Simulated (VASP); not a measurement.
Crystal: PtF2.

```xyz
6
Lattice="4.4801 0.0000 0.0000 0.0000 4.4801 0.0000 0.0000 0.0000 4.4801" Properties=species:S:1:pos:R:3 pbc="T T T"
Pt    0.0000    0.0000    0.0000
Pt    2.2401    2.2401    2.2401
F     1.1200    1.1200    1.1200
F     3.3601    3.3601    1.1200
F     3.3601    1.1200    3.3601
F     1.1200    3.3601    3.3601
```

The cell was generated, and may not be a known phase.

| Quantity | Value |
| --- | --- |
| Program | VASP 6.6.1 |
| Task | relaxation of cell and atoms |
| Functional | PBE |
| Potentials or basis | VASP PAW PBE potentials, release 64 (Pt, F) |
| Cutoff | 600 eV |
| k mesh | 3 × 3 × 3 |
| Occupations | gaussian, width 0.15 eV |
| Spin | no spin polarisation |

At the start: pressure 31.0 GPa; volume 14.99 Å³/atom.

Task: Where does the relaxation end?

Result: Over 3 steps the energy falls by 325.0 meV/atom and the volume is 19.15 Å³/atom (+27.8 %); space group Pn-3m (No. 224, to 0.1 Å) before and after.

Step by step:
| step | energy change (eV) | largest force (eV/Å) | pressure (GPa) | volume (Å³) |
| --- | --- | --- | --- | --- |
| 1 | 0.0000 | 0.0000 | 30.99 | 89.92 |
| 2 | -1.4452 | 0.0000 | -8.10 | 133.18 |
| 3 | -1.9502 | 0.0000 | 0.21 | 114.93 |

Final structure:
```
Pt F
1.0
     4.86190    0.00000    0.00000
     0.00000    4.86190    0.00000
     0.00000    0.00000    4.86190
Pt F
2 4
Direct
  0.00000 0.00000 0.00000
  0.50000 0.50000 0.50000
  0.25000 0.25000 0.25000
  0.75000 0.75000 0.25000
  0.75000 0.25000 0.75000
  0.25000 0.75000 0.75000
```

Caveat: the k points lie up to 0.43 Å⁻¹ apart in the final cell; the volume moved by over 15 % at a fixed basis, so the end points are rough.

The PBE cell relaxation behind this (6 atoms in its input) took 42 s on one MPI rank of Intel Xeon (Emerald Rapids). Command: `mpirun -np 1 vasp_std > vasp.out`. The host was shared with other jobs, which can slow a run.
